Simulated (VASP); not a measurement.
# KGaH6 (Pm-3m) in VASP: single point with PBE

Aim: the single point of KGaH6 with PBE.

Everything below comes from runs of VASP 6.6.1. Logs are shortened: lines on timing, memory, paths and dates and some standing lists are left out, and cuts for length are marked.

### Step 1. The cell of the first run

Symmetry: Pm-3m, No. 221, cubic system. The conventional cell has a = 4.536 Å, b = 4.536 Å, c = 4.536 Å, α = 90.00°, β = 90.00°, γ = 90.00°. K (site symmetry m-3m) has 6 H at 1.72 Å within 2.3 Å. Within 4.3 Å of Ga (site symmetry m-3m) lie 24 H at 3.25 Å and 8 K at 3.93 Å. H (site symmetry 4mm) has 1 H at 1.10 Å within 1.5 Å.

The cell was generated, and may not be a known phase.

### Step 2. Single point, PBE

INCAR reads:

```
SYSTEM = KGaH6
ALGO     = Normal         ! electronic algorithm
EDIFF    = 1E-6           ! SCF threshold, eV
ENCUT    = 500            ! plane-wave cutoff, eV
GGA      = PE             ! functional
GGA_COMPAT= .False.      
ISIF     = 2              ! what is computed and relaxed
ISMEAR   = 0              ! smearing method
LASPH    = .True.         ! aspherical terms in the spheres
LCHARG   = .False.        ! write CHGCAR
LREAL    = .False.        ! projectors in reciprocal space
LWAVE    = .False.        ! write WAVECAR
NBANDS   = 24             ! bands
NELM     = 120            ! most SCF steps
PREC     = Accurate       ! precision mode
SIGMA    = 0.1            ! smearing width, eV
```

KPOINTS reads:

```
k-points
0
Gamma
  4 4 4
  0 0 0
```

POSCAR reads:

```
KGaH6
1.0
    4.5355488400      0.0000000000      0.0000000000
    0.0000000000      4.5355488400      0.0000000000
    0.0000000000      0.0000000000      4.5355488400
K Ga H
1 1 6
Direct
    0.0000000000      0.0000000000      0.0000000000
    0.5000000000      0.5000000000      0.5000000000
    0.6215929500      0.0000000000      0.0000000000
    0.3784070500      0.0000000000      0.0000000000
    0.0000000000      0.6215929500      0.0000000000
    0.0000000000      0.3784070500      0.0000000000
    0.0000000000      0.0000000000      0.6215929500
    0.0000000000      0.0000000000      0.3784070500
```

Potentials or basis: VASP PAW PBE potentials, release 64 (K_sv, Ga_d, H).

Run with:

```bash
> cat potpaw_PBE.64/K_sv/POTCAR potpaw_PBE.64/Ga_d/POTCAR potpaw_PBE.64/H/POTCAR > POTCAR
> mpirun -np 1 vasp_std > vasp.out
```

OUTCAR:

```text
SYSTEM = KGaH6
   EDIFF = 1E-6
   ENCUT = 500
   GGA = PE
   ISIF = 2
   ISMEAR = 0
   LASPH = .True.
   LREAL = .False.
   NELM = 120
   PREC = Accurate

 ion  position               nearest neighbor table
   1  0.000  0.000  0.000-   3 1.72   4 1.72   5 1.72   6 1.72   7 1.72   8 1.72
   2  0.500  0.500  0.500-
   3  0.622  0.000  0.000-   1 1.72
   4  0.378  0.000  0.000-   1 1.72
   5  0.000  0.622  0.000-   1 1.72
   6  0.000  0.378  0.000-   1 1.72
   7  0.000  0.000  0.622-   1 1.72
   8  0.000  0.000  0.378-   1 1.72

  LATTYP: Found a simple cubic cell.
 ALAT       =     4.5355488400

  Lattice vectors:

 A1 = (   4.5355488400,   0.0000000000,   0.0000000000)
 A2 = (   0.0000000000,   4.5355488400,   0.0000000000)
 A3 = (   0.0000000000,   0.0000000000,   4.5355488400)

Analysis of symmetry for initial positions (statically):
=====================================================================
 Subroutine PRICEL returns:
 Original cell was already a primitive cell.

 Routine SETGRP: Setting up the symmetry group for a
 simple cubic supercell.

 Subroutine GETGRP returns: Found 48 space group operations
 (whereof 48 operations were pure point group operations)
 out of a pool of 48 trial point group operations.

The static configuration has the point symmetry O_h .

Analysis of symmetry for dynamics (positions and initial velocities):
=====================================================================
 Subroutine PRICEL returns:
 Original cell was already a primitive cell.

 Routine SETGRP: Setting up the symmetry group for a
 simple cubic supercell.

 Subroutine GETGRP returns: Found 48 space group operations
 (whereof 48 operations were pure point group operations)
 out of a pool of 48 trial point group operations.

The dynamic configuration has the point symmetry O_h .

 Subroutine INISYM returns: Found 48 space group operations
 (whereof 48 operations are pure point group operations),
 and found     1 'primitive' translations

----------------------------------------------------------------------------------------

                                     Primitive cell

  volume of cell :      93.3017

  direct lattice vectors                    reciprocal lattice vectors
     4.535548840  0.000000000  0.000000000     0.220480483  0.000000000  0.000000000
     0.000000000  4.535548840  0.000000000     0.000000000  0.220480483  0.000000000
     0.000000000  0.000000000  4.535548840     0.000000000  0.000000000  0.220480483

  length of vectors
     4.535548840  4.535548840  4.535548840     0.220480483  0.220480483  0.220480483

  position of ions in fractional coordinates (direct lattice)
     0.000000000  0.000000000  0.000000000
     0.500000000  0.500000000  0.500000000
     0.621592950  0.000000000  0.000000000
     0.378407050  0.000000000  0.000000000
     0.000000000  0.621592950  0.000000000
     0.000000000  0.378407050  0.000000000
     0.000000000  0.000000000  0.621592950
     0.000000000  0.000000000  0.378407050

  ion indices of the primitive-cell ions
   primitive index   ion index
                 1           1
                 2           2
                 3           3
                 4           4
                 5           5
                 6           6
                 7           7
                 8           8

----------------------------------------------------------------------------------------

 KPOINTS: k-points

Automatic generation of k-mesh.
 Grid dimensions read from file:
 generate k-points for:    4    4    4

 Generating k-lattice:

  Cartesian coordinates                     Fractional coordinates (reciprocal lattice)
     0.055120121  0.000000000  0.000000000     0.250000000  0.000000000  0.000000000
     0.000000000  0.055120121  0.000000000     0.000000000  0.250000000  0.000000000
     0.000000000  0.000000000  0.055120121     0.000000000  0.000000000  0.250000000

  Length of vectors
     0.055120121  0.055120121  0.055120121

  Shift w.r.t. Gamma in fractional coordinates (k-lattice)
     0.000000000  0.000000000  0.000000000

 Subroutine IBZKPT returns following result:
 ===========================================

 Found     10 irreducible k-points:

 Following reciprocal coordinates:
            Coordinates               Weight
  0.000000  0.000000  0.000000      1.000000
  0.250000  0.000000  0.000000      6.000000
  0.500000  0.000000  0.000000      3.000000
  0.250000  0.250000  0.000000     12.000000
  0.500000  0.250000  0.000000     12.000000
  0.500000  0.500000  0.000000      3.000000
  0.250000  0.250000  0.250000      8.000000
  0.500000  0.250000  0.250000     12.000000
  0.500000  0.500000  0.250000      6.000000
  0.500000  0.500000  0.500000      1.000000
   k-points           NKPTS =     10   k-points in BZ     NKDIM =     10   number of bands    NBANDS=     24
   number of dos      NEDOS =    301   number of ions     NIONS =      8
   total plane-waves  NPLWV =  46656
   dimension x,y,z NGX =    36 NGY =   36 NGZ =   36
   dimension x,y,z NGXF=    72 NGYF=   72 NGZF=   72
   ions per type =               1   1   6
   NGX,Y,Z   is equivalent  to a cutoff of  13.20, 13.20, 13.20 a.u.
   NGXF,Y,Z  is equivalent  to a cutoff of  26.39, 26.39, 26.39 a.u.
 SYSTEM =  KGaH6
   PREC   = accura    normal or accurate (medium, high low for compatibility)
   ISTART =      0    job   : 0-new  1-cont  2-samecut
   ICHARG =      2    charge: 1-file 2-atom 10-const
   ISPIN  =      1    spin polarized calculation?
   LNONCOLLINEAR =      F non collinear calculations
   LSORBIT =      F    spin-orbit coupling
   LASPH  =      T    aspherical Exc in radial PAW
   ENCUT  =  500.0 eV  36.75 Ry    6.06 a.u.   8.27  8.27  8.27*2*pi/ulx,y,z
   NELM   =    120;   NELMIN=  2; NELMDL= -5     # of ELM steps
   EDIFF  = 0.1E-05   stopping-criterion for ELM
   LREAL  =      F    real-space projection
   EDIFFG = 0.1E-04   stopping-criterion for IOM
   NSW    =      0    number of steps for IOM
   IBRION =     -1    ionic relax: 0-MD 1-quasi-New 2-CG
   NFREE  =      0    steps in history (QN), initial steepest desc. (CG)
   ISIF   =      2    stress and relaxation
   ISYM   =      2    0-nonsym 1-usesym 2-fastsym
   POTIM  = 0.5000    time-step for ionic-motion
   TEBEG  =    0.0;   TEEND  =   0.0 temperature during run
   PSTRESS=    0.0 pullay stress
   NELECT =      28.0000    total number of electrons
   NUPDOWN=      -1.0000    fix difference up-down
   EMIN   =  10.00;   EMAX   =-10.00  energy-range for DOS
   EFERMI =   0.00;   METHOD = LEGACY
   ISMEAR =     0;   SIGMA  =   0.10  broadening in eV -4-tet -1-fermi 0-gaus
   EFERMI_NEDOS =   21; number of points for ismear=-14 and -15
   IALGO  =     38    algorithm
   IMIX   =      4    mixing-type and parameters
     AMIX     =   0.40;   BMIX     =  1.00
     AMIX_MAG =   1.60;   BMIX_MAG =  1.00
  volume/ion in A,a.u.               =      11.66        78.70
  Fermi-wavevector in a.u.,A,eV,Ry     =   1.096052  2.071237 16.345074  1.201329
  Thomas-Fermi vector in A             =   2.232387
   LORBIT       =      0    0 simple, 1 ext, 2 COOP (PROOUT), +10 PAW based schemes
   GGA     = PE    functional components
   LHFCALC =     F    Hartree Fock is set to
   AEXX    =    0.0000 exact exchange contribution
   IVDW    =     0    specifies the selected vdW correction
   LEPSILON=     F    determine dielectric tensor
   LRPA    =     F    only Hartree local field effects (RPA)
 non-spin polarized calculation
 Gauss-broadening in eV      SIGMA  =   0.10
  energy-cutoff  :      500.00
  volume of cell :       93.30
 maximum number of plane-waves:      2392
 NGX is ok and might be reduce to    36

 number of electron      28.0000021 magnetization

 Free energy of the ion-electron system (eV)
  ---------------------------------------------------
  ext. energy  EPLUGINS =         0.00000000
  ---------------------------------------------------
  free energy    TOTEN  =       -13.74289255 eV

  energy without entropy =      -13.71009592  energy(sigma->0) =      -13.72649423

 E-fermi :   1.7245     XC(G=0):  -8.2816

 val. band max:        1.7142210719   @ k =   0.5000   0.5000   0.2500
 cond. band min:       1.7280549794   @ k =   0.5000   0.5000   0.0000
 fundamental gap:      0.0138339075
 Fermi energy:         1.7245024099

 k-point     1 :       0.0000    0.0000    0.0000
  band No.  band energies     occupation
      1     -30.4314      2.00000
      2     -14.3841      2.00000
      3     -14.3841      2.00000
      4     -14.3841      2.00000
      5     -13.8528      2.00000
      6     -13.8528      2.00000
[... 16 lines left out ...]
     23       8.2952      0.00000
     24       8.2952      0.00000

 k-point     2 :       0.2500    0.0000    0.0000
  band No.  band energies     occupation
      1     -30.4272      2.00000
      2     -14.5589      2.00000
      3     -14.3820      2.00000
      4     -14.3820      2.00000
      5     -13.8524      2.00000
      6     -13.8501      2.00000
[... 16 lines left out ...]
     23       7.2284      0.00000
     24       9.4658      0.00000

 k-point     3 :       0.5000    0.0000    0.0000
  band No.  band energies     occupation
      1     -30.4231      2.00000
      2     -14.7199      2.00000
      3     -14.3799      2.00000
      4     -14.3799      2.00000
      5     -13.8520      2.00000
      6     -13.8500      2.00000
[... 16 lines left out ...]
     23       7.4204      0.00000
     24       8.5025      0.00000

 k-point     4 :       0.2500    0.2500    0.0000
  band No.  band energies     occupation
      1     -30.4231      2.00000
      2     -14.5567      2.00000
      3     -14.5507      2.00000
      4     -14.3785      2.00000
      5     -13.8511      2.00000
      6     -13.8509      2.00000
[... 16 lines left out ...]
     23       8.2340      0.00000
     24       9.2198      0.00000

 k-point     5 :       0.5000    0.2500    0.0000
  band No.  band energies     occupation
      1     -30.4189      2.00000
      2     -14.7125      2.00000
      3     -14.5485      2.00000
      4     -14.3751      2.00000
      5     -13.8520      2.00000
      6     -13.8509      2.00000
[... 16 lines left out ...]
     23       8.1977      0.00000
     24       9.9437      0.00000

 k-point     6 :       0.5000    0.5000    0.0000
  band No.  band energies     occupation
      1     -30.4148      2.00000
      2     -14.7052      2.00000
      3     -14.7052      2.00000
      4     -14.3702      2.00000
      5     -13.8546      2.00000
      6     -13.8517      2.00000
[... 16 lines left out ...]
     23      10.4352      0.00000
     24      12.0900      0.00000

 k-point     7 :       0.2500    0.2500    0.2500
  band No.  band energies     occupation
      1     -30.4190      2.00000
      2     -14.5525      2.00000
      3     -14.5480      2.00000
      4     -14.5480      2.00000
      5     -13.8520      2.00000
      6     -13.8497      2.00000
[... 16 lines left out ...]
     23       9.4836      0.00000
     24       9.4836      0.00000

 k-point     8 :       0.5000    0.2500    0.2500
  band No.  band energies     occupation
      1     -30.4148      2.00000
      2     -14.7074      2.00000
      3     -14.5452      2.00000
      4     -14.5452      2.00000
      5     -13.8526      2.00000
      6     -13.8503      2.00000
[... 16 lines left out ...]
     23       9.3618      0.00000
     24       9.4553      0.00000

 k-point     9 :       0.5000    0.5000    0.2500
  band No.  band energies     occupation
      1     -30.4107      2.00000
      2     -14.7022      2.00000
      3     -14.7022      2.00000
      4     -14.5418      2.00000
      5     -13.8500      2.00000
      6     -13.8495      2.00000
[... 16 lines left out ...]
     23      11.1054      0.00000
     24      11.2328      0.00000

 k-point    10 :       0.5000    0.5000    0.5000
  band No.  band energies     occupation
      1     -30.4065      2.00000
      2     -14.6992      2.00000
      3     -14.6992      2.00000
      4     -14.6992      2.00000
      5     -13.8473      2.00000
      6     -13.8473      2.00000
[... 16 lines left out ...]
     23      10.3632      0.00000
     24      10.3632      0.00000

------------------------ aborting loop because EDIFF is reached ----------------------------------------

  FORCE on cell =-STRESS in cart. coord.  units (eV):
  Direction    XX          YY          ZZ          XY          YZ          ZX
  --------------------------------------------------------------------------------------
  -------------------------------------------------------------------------------------
  Total        4.8968863      4.8968863      4.8968863      0.0000000      0.0000000     -0.0000000
  in kB       84.0893618     84.0893618     84.0893618      0.0000000      0.0000000     -0.0000000
  external PRESSURE =      84.0893618 kB  Pullay stress =       0.0000000 kB

 VOLUME and BASIS-vectors are now :
 -----------------------------------------------------------------------------
  energy-cutoff  :      500.00
  volume of cell :       93.30
      direct lattice vectors                 reciprocal lattice vectors
     4.535548840  0.000000000  0.000000000     0.220480483  0.000000000  0.000000000
     0.000000000  4.535548840  0.000000000     0.000000000  0.220480483  0.000000000
     0.000000000  0.000000000  4.535548840     0.000000000  0.000000000  0.220480483

 POSITION                                       TOTAL-FORCE (eV/Angst)
 -----------------------------------------------------------------------------------
      0.00000      0.00000      0.00000         0.000000      0.000000      0.000000
      2.26777      2.26777      2.26777         0.000000      0.000000      0.000000
      2.81927      0.00000      0.00000        -5.829353      0.000000      0.000000
      1.71628      0.00000      0.00000         5.829353     -0.000000      0.000000
      0.00000      2.81927      0.00000         0.000000     -5.829353      0.000000
      0.00000      1.71628      0.00000         0.000000      5.829353      0.000000
      0.00000      0.00000      2.81927         0.000000      0.000000     -5.829353
      0.00000      0.00000      1.71628         0.000000     -0.000000      5.829353
 -----------------------------------------------------------------------------------
    total drift:                                0.000000      0.000000      0.000000

  FREE ENERGIE OF THE ION-ELECTRON SYSTEM (eV)
  ---------------------------------------------------
  free  energy   TOTEN  =       -13.7428925536 eV

  energy  without entropy=      -13.7100959162  energy(sigma->0) =      -13.72649423
```

Run time: 22 s. Hardware: 1 thread of Intel Xeon (Emerald Rapids), shared host; peak memory 0.21 GiB.

Results:

- Free energy: -13.7429 eV
- Pressure: 8.4 GPa
- Largest force: 5.829 eV/Å
- Band gap on the k mesh: zero (bands 14 and 15 overlap by 2.04 eV)

Forces in eV/Å, atoms in the order of the input:
```
K    0.000  0.000  0.000
Ga   0.000  0.000  0.000
H   -5.829  0.000  0.000
H    5.829  0.000  0.000
H    0.000 -5.829  0.000
H    0.000  5.829  0.000
H    0.000  0.000 -5.829
H    0.000  0.000  5.829
```

Levels at points of the mesh, in eV from the Fermi level:
```csv
k point,band 11,band 12,band 13,band 14,band 15,band 16
"(0.00, 0.00, 0.00)",-7.18,-7.18,-4.25,0.92,0.92,0.92
"(0.50, 0.00, 0.00)",-7.13,-6.67,-4.25,-0.15,1.09,1.09
"(0.50, 0.50, 0.00)",-5.65,-5.60,-5.60,0.00,0.21,0.58
"(0.50, 0.50, 0.50)",-5.38,-5.38,-5.12,-1.12,-1.12,-1.12
```

Caveat: the cell stands under pressure; forces of over 1 eV/Å act on the atoms, so gaps and moduli don't describe the material at rest.
